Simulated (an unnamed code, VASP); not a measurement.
Zr: VASP beside the unnamed code

```
Zr
1.0
    -1.78699    1.78699    1.78699
     1.78699   -1.78699    1.78699
     1.78699    1.78699   -1.78699
Zr
1
Direct
  0.00000 0.00000 0.00000
```

Alike in both runs: task single point; functional PBE; k mesh 16 × 16 × 16; occupations gaussian, width 0.1 eV; no spin polarisation.

```csv
,VASP,unnamed code
version,VASP 6.6.1,unnamed code
potentials or method,"VASP PAW PBE potentials, release 64 (Zr_sv), cutoff 500 eV","scalar-relativistic, plane waves, PAW"
valence electrons in the cell,12,12
```

The unnamed code gave:

| Quantity | Value |
| --- | --- |
| gap on the k mesh at the Fermi level (eV) | none |
| pressure (GPa) | 0.0 |

Q: Which values does VASP return?

A: gap on the k mesh at the Fermi level (eV): none; pressure (GPa): 0.1.

A gap of «none» marks a metal or a gap that the smearing closes.
